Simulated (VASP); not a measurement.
# Ti7Al24 (a cell with a defect) in VASP: a series of runs, part 2 of 2

VASP 6.6.1.

## (4) Single point, PBE

INCAR reads:

```
SYSTEM = Ti7Al24
  PREC = Accurate
  ENCUT = 400
  EDIFF = 1E-6
  ISMEAR = 1
  SIGMA = 0.1
  LREAL = Auto
  LASPH = .True.
  NELM = 120
  ALGO = Normal
  ISIF = 2
  LWAVE = .False.
  LCHARG = .False.
  GGA = PE
  NBANDS = 99
  GGA_COMPAT = .False.
```

KPOINTS reads:

```
Automatic mesh
0
Gamma
  2 2 2
  0 0 0
```

POSCAR reads:

```
Ti7Al24
1.0
    7.6895028900      0.0000000000      0.0000000000
    0.0000000000      7.6895028900      0.0000000000
    0.0000000000      0.0000000000      8.6237151200
Ti Al
7 24
Direct
    0.0221028592     -0.0041721813     -0.0001884339
    0.0158543409      0.4950721853     -0.0001756783
    0.1235088943      0.4140751419      0.4997951509
    0.5066808682     -0.0025500998     -0.0001864626
    0.7647333103      0.1741673056      0.4998086022
    0.5087764523      0.4954844357     -0.0001818242
    0.7545688041      0.8103847660      0.4998116172
    0.0702994729     -0.0027935486      0.4998102256
    0.2642377575      0.2455858366     -0.0001923765
    0.0079608527      0.2444435000      0.2428248117
    0.2609164765     -0.0061420095      0.7682241247
    0.0079531799      0.2444644377      0.7567928566
    0.2609197277     -0.0061450006      0.2313974861
   -0.2056898895      0.4937460918      0.4998437379
    0.2623143562      0.7447194028     -0.0001895935
    0.0098938775      0.7346905360      0.2615029565
    0.2736061134      0.4957637775      0.7666018541
    0.0098877653      0.7346875449      0.7381288588
    0.2736153468      0.4957639076      0.2330154663
    0.4493254050     -0.0012731642      0.4998144002
    0.7612421874      0.2388065947     -0.0001805486
    0.5182825284      0.2414343328      0.2543212490
    0.7679820249     -0.0058370483      0.7673130325
    0.5182887707      0.2414423958      0.7453077833
    0.7679792939     -0.0058361380      0.2323122891
    0.4515311392      0.5774667184      0.4998087182
    0.7680224697      0.7521964791     -0.0001756783
    0.5210390135      0.7569467212      0.2371266875
    0.7548530878      0.4946547331      0.7848930427
    0.5210371928      0.7569434700      0.7625000256
    0.7548565991      0.4946441993      0.2147807499
```

Potentials or basis: VASP PAW PBE potentials, release 64 (Ti_sv, Al).

On the command line:

```console
> cat potpaw_PBE.64/Ti_sv/POTCAR potpaw_PBE.64/Al/POTCAR > POTCAR
> mpirun -np 1 vasp_std > vasp.out
```

OUTCAR:

```text
SYSTEM = Ti7Al24
   PREC = Accurate
   ENCUT = 400
   EDIFF = 1E-6
   ISMEAR = 1
   LREAL = Auto
   LASPH = .True.
   NELM = 120
   ISIF = 2
   GGA = PE

 ion  position               nearest neighbor table
   1  0.022  0.996  1.000-  15 2.67   9 2.67  27 2.71  11 2.71  13 2.71  21 2.74  23 2.80  25 2.80
                            10 2.84  12 2.84  18 3.02  16 3.02
   2  0.016  0.495  1.000-  15 2.70   9 2.71  29 2.73  31 2.73  27 2.75  21 2.78  19 2.82  17 2.82
                            10 2.85  12 2.85  16 2.91  18 2.91
   3  0.124  0.414  0.500-  14 2.60  19 2.65  17 2.65  10 2.72  12 2.72  26 2.82
   4  0.507  0.997  1.000-   9 2.67  21 2.70  15 2.70  13 2.75  11 2.75  27 2.76  28 2.76  30 2.76
                            25 2.84  23 2.84  22 2.89  24 2.89
   5  0.765  0.174  0.500-  14 2.47  25 2.69  23 2.69   8 2.72  20 2.78   7 2.80  22 2.89  24 2.89
                            12 2.95  10 2.95
   6  0.509  0.495  1.000-  29 2.65  31 2.65   9 2.69  15 2.70  19 2.70  17 2.70  21 2.77  27 2.81
                            28 2.87  30 2.87  22 2.94  24 2.94
   7  0.755  0.810  0.500-  14 2.45  25 2.71  23 2.71  20 2.76   5 2.80   8 2.82  16 2.90  18 2.90
                            28 2.92  30 2.92  26 2.94
   8  0.070  0.997  0.500-   5 2.72  11 2.74  13 2.74   7 2.82  20 2.91  16 2.92  18 2.92  10 2.96
                            12 2.96  25 3.28  23 3.28
   9  0.264  0.246  1.000-   4 2.67   1 2.67   6 2.69   2 2.71  11 2.78  13 2.78  17 2.78  19 2.78
                            10 2.88  12 2.88  24 2.94  22 2.94
  10  0.008  0.244  0.243-  25 2.67   3 2.72  13 2.74  31 2.75  19 2.81  21 2.83   1 2.84   2 2.85
                             9 2.88   5 2.95   8 2.96  14 3.36
  11  0.261  0.994  0.768-  30 2.71   1 2.71  20 2.73  12 2.74   8 2.74   4 2.75  24 2.75  15 2.77
                             9 2.78  18 2.79
  12  0.008  0.244  0.757-  23 2.67   3 2.72  11 2.74  29 2.75  17 2.81  21 2.83   1 2.84   2 2.85
[... 29 lines left out ...]
  27  0.768  0.752  1.000-   1 2.71  29 2.71  31 2.71  25 2.74  23 2.74   2 2.75   4 2.76  28 2.79
                            30 2.79   6 2.81  16 2.93  18 2.93
  28  0.521  0.757  0.237-  25 2.63  13 2.71  26 2.71  31 2.71   4 2.76  19 2.77  27 2.79  15 2.86
                             6 2.87   7 2.92  20 2.98
  29  0.755  0.495  0.785-  14 2.48   6 2.65  24 2.69  21 2.70  30 2.71  27 2.71  18 2.72   2 2.73
                            12 2.75
  30  0.521  0.757  0.763-  23 2.63  11 2.71  26 2.71  29 2.71   4 2.76  17 2.77  27 2.79  15 2.86
                             6 2.87   7 2.92  20 2.98
  31  0.755  0.495  0.215-  14 2.48   6 2.65  22 2.69  21 2.70  28 2.71  27 2.71  16 2.72   2 2.73
                            10 2.75

  LATTYP: Found a simple tetragonal cell.
 ALAT       =     7.6895028900
 C/A-ratio  =     1.1214918888

  Lattice vectors:

 A1 = (   7.6895028900,   0.0000000000,   0.0000000000)
 A2 = (   0.0000000000,   7.6895028900,   0.0000000000)
 A3 = (   0.0000000000,   0.0000000000,   8.6237151200)

Analysis of symmetry for initial positions (statically):
=====================================================================
 Subroutine PRICEL returns:
 Original cell was already a primitive cell.

 Routine SETGRP: Setting up the symmetry group for a
 simple tetragonal supercell.

 Subroutine GETGRP returns: Found  1 space group operations
 (whereof  1 operations were pure point group operations)
 out of a pool of 16 trial point group operations.

The static configuration has the point symmetry C_1 .

Analysis of symmetry for dynamics (positions and initial velocities):
=====================================================================
[... 129 lines left out ...]
  0.000000  0.000000  0.500000      1.000000
  0.500000  0.000000  0.500000      1.000000
  0.000000  0.500000  0.500000      1.000000
  0.500000  0.500000  0.500000      1.000000
   k-points           NKPTS =      8   k-points in BZ     NKDIM =      8   number of bands    NBANDS=     99
   number of dos      NEDOS =    301   number of ions     NIONS =     31
   total plane-waves  NPLWV = 140000
   dimension x,y,z NGX =    50 NGY =   50 NGZ =   56
   dimension x,y,z NGXF=   100 NGYF=  100 NGZF=  112
   ions per type =               7  24
   NGX,Y,Z   is equivalent  to a cutoff of  10.81, 10.81, 10.80 a.u.
   NGXF,Y,Z  is equivalent  to a cutoff of  21.62, 21.62, 21.59 a.u.
 SYSTEM =  Ti7Al24
   PREC   = accura    normal or accurate (medium, high low for compatibility)
   ISTART =      0    job   : 0-new  1-cont  2-samecut
   ICHARG =      2    charge: 1-file 2-atom 10-const
   ISPIN  =      1    spin polarized calculation?
   LNONCOLLINEAR =      F non collinear calculations
   LSORBIT =      F    spin-orbit coupling
   LASPH  =      T    aspherical Exc in radial PAW
   ENCUT  =  400.0 eV  29.40 Ry    5.42 a.u.  12.54 12.54 14.06*2*pi/ulx,y,z
   NELM   =    120;   NELMIN=  2; NELMDL= -5     # of ELM steps
   EDIFF  = 0.1E-05   stopping-criterion for ELM
   LREAL  =      T    real-space projection
   EDIFFG = 0.1E-04   stopping-criterion for IOM
   NSW    =      0    number of steps for IOM
[... 5 lines left out ...]
   TEBEG  =    0.0;   TEEND  =   0.0 temperature during run
   PSTRESS=    0.0 pullay stress
   NELECT =     156.0000    total number of electrons
   NUPDOWN=      -1.0000    fix difference up-down
   EMIN   =  10.00;   EMAX   =-10.00  energy-range for DOS
   EFERMI =   0.00;   METHOD = LEGACY
   ISMEAR =     1;   SIGMA  =   0.10  broadening in eV -4-tet -1-fermi 0-gaus
   EFERMI_NEDOS =   21; number of points for ismear=-14 and -15
   IALGO  =     38    algorithm
   IMIX   =      4    mixing-type and parameters
     AMIX     =   0.40;   BMIX     =  1.00
     AMIX_MAG =   1.60;   BMIX_MAG =  1.00
  volume/ion in A,a.u.               =      16.45       111.00
  Fermi-wavevector in a.u.,A,eV,Ry     =   1.103111  2.084578 16.556315  1.216855
  Thomas-Fermi vector in A             =   2.239565
   LORBIT       =      0    0 simple, 1 ext, 2 COOP (PROOUT), +10 PAW based schemes
   GGA     = PE    functional components
   LHFCALC =     F    Hartree Fock is set to
   AEXX    =    0.0000 exact exchange contribution
   IVDW    =     0    specifies the selected vdW correction
   LEPSILON=     F    determine dielectric tensor
   LRPA    =     F    only Hartree local field effects (RPA)
 non-spin polarized calculation
 Methfessel and Paxton  Order N= 1 SIGMA  =   0.10
  energy-cutoff  :      400.00
  volume of cell :      509.91
 maximum number of plane-waves:      9288
   NGX = 25   NGY = 25   NGZ = 29

 number of electron     155.9999997 magnetization

 Free energy of the ion-electron system (eV)
  ---------------------------------------------------
  ext. energy  EPLUGINS =         0.00000000
  ---------------------------------------------------
  free energy    TOTEN  =      -149.39250943 eV

  energy without entropy =     -149.38038447  energy(sigma->0) =     -149.38846778

 E-fermi :   7.9341     XC(G=0): -10.5019

 val. band max:        7.9279408691   @ k =   0.5000   0.0000   0.5000
 cond. band min:       7.9490240675   @ k =   0.0000   0.0000   0.0000
 fundamental gap:      0.0210831983
 Fermi energy:         7.9341392451

 k-point     1 :       0.0000    0.0000    0.0000
  band No.  band energies     occupation
      1     -49.1975      2.00000
      2     -48.6549      2.00000
      3     -48.6064      2.00000
      4     -48.5631      2.00000
      5     -48.5048      2.00000
      6     -48.3999      2.00000
[... 733 lines left out ...]
     89       9.2471     -0.00000
     90       9.2907     -0.00000
 [bands above 90 left out]

------------------------ aborting loop because EDIFF is reached ----------------------------------------

  FORCE on cell =-STRESS in cart. coord.  units (eV):
  Direction    XX          YY          ZZ          XY          YZ          ZX
  --------------------------------------------------------------------------------------
  -------------------------------------------------------------------------------------
  Total        8.5558058     11.7935917     13.5013110     -1.8998454      0.0019252     -0.0031877
  in kB       26.8831758     37.0566147     42.4224351     -5.9694994      0.0060492     -0.0100161
  external PRESSURE =      35.4540752 kB  Pullay stress =       0.0000000 kB

 VOLUME and BASIS-vectors are now :
 -----------------------------------------------------------------------------
  energy-cutoff  :      400.00
  volume of cell :      509.91
      direct lattice vectors                 reciprocal lattice vectors
     7.689502890  0.000000000  0.000000000     0.130047418  0.000000000  0.000000000
     0.000000000  7.689502890  0.000000000     0.000000000  0.130047418  0.000000000
     0.000000000  0.000000000  8.623715120     0.000000000  0.000000000  0.115959304

 POSITION                                       TOTAL-FORCE (eV/Angst)
 -----------------------------------------------------------------------------------
      0.16996      7.65742      8.62209        -0.004774     -0.002232      0.000657
      0.12191      3.80686      8.62220         0.000695      0.001287     -0.000347
      0.94972      3.18403      4.31009         0.016412     -0.008374      0.000078
      3.89612      7.66989      8.62211        -0.001577      0.001019     -0.000172
      5.88042      1.33926      4.31021        -0.003374      0.002654     -0.000178
      3.91224      3.81003      8.62215        -0.004013      0.000594     -0.000195
[... 23 lines left out ...]
      4.00652      5.82052      6.57558        -0.000199      0.001281      0.002278
      5.80447      3.80357      1.85221        -0.001562     -0.001011      0.003378
 -----------------------------------------------------------------------------------
    total drift:                                0.001588     -0.003253     -0.000221

  FREE ENERGIE OF THE ION-ELECTRON SYSTEM (eV)
  ---------------------------------------------------
  free  energy   TOTEN  =      -149.3925094301 eV

  energy  without entropy=     -149.3803844725  energy(sigma->0) =     -149.38846778
```

It took 12 min on 1 thread of Oxide Virtual Turin-like, shared host; peak memory 0.41 GiB.

What came out:

| Item | Value |
| --- | --- |
| Free energy | -149.3925 eV |
| Pressure | 3.5 GPa |
| Largest force | 0.039 eV/Å |
| Band gap on the k mesh | zero (bands 78 and 79 overlap by 0.41 eV) |

Forces in eV/Å, atoms in the order of the input:
```
Ti  -0.005 -0.002  0.001
Ti   0.001  0.001  0.000
Ti   0.016 -0.008  0.000
Ti  -0.002  0.001  0.000
Ti  -0.003  0.003  0.000
Ti  -0.004  0.001  0.000
Ti   0.020  0.003  0.001
Al   0.007  0.000  0.000
Al   0.000  0.001  0.000
Al   0.000  0.000  0.002
Al  -0.001 -0.001 -0.005
Al   0.000  0.000 -0.002
Al  -0.001 -0.001  0.004
Al  -0.038  0.009  0.000
Al   0.000 -0.001  0.000
Al   0.004  0.000 -0.001
Al   0.004  0.003  0.001
Al   0.004 -0.001  0.001
Al   0.004  0.003 -0.001
Al  -0.004 -0.001  0.000
Al   0.002 -0.003  0.000
Al  -0.004  0.003  0.002
Al   0.000  0.000  0.000
Al  -0.003  0.003 -0.002
Al   0.000  0.000  0.000
Al   0.005 -0.015  0.000
Al   0.002  0.003  0.000
Al   0.000  0.001 -0.002
Al  -0.001 -0.001 -0.004
Al   0.000  0.001  0.002
Al  -0.002 -0.001  0.003
```

Stress tensor (GPa, compression positive):
```
 2.69 -0.60  0.00
-0.60  3.71  0.00
 0.00  0.00  4.24
```

Caveat: the k points lie up to 0.41 Å⁻¹ apart.

## (5) The runs side by side

| level | potentials or basis | cell | gap on the mesh (eV) | pressure (GPa) | largest force (eV/Å) |
| --- | --- | --- | --- | --- | --- |
| LDA | VASP PAW LDA potentials, release 64 (Ti_sv, Al) | as given, atomic positions A | none | -1.4 | 0.13 |
| PBE | VASP PAW PBE potentials, release 64 (Ti_sv, Al) | as given, atomic positions B | none | 0.2 | 0.72 |
| PBE | VASP PAW PBE potentials, release 64 (Ti_sv, Al) | as given, atomic positions A | none | 3.5 | 0.04 |

Alike in all rows: task single point; no spin polarisation; k mesh 2 × 2 × 2; cutoff (eV) 400; smearing methfessel-paxton 0.1 eV.

Caveats: all runs use coarse meshes.

Absolute energies hang on the potentials; compare differences alone.

The gap in the log of VASP goes by the Fermi energy; the results here count the filled bands.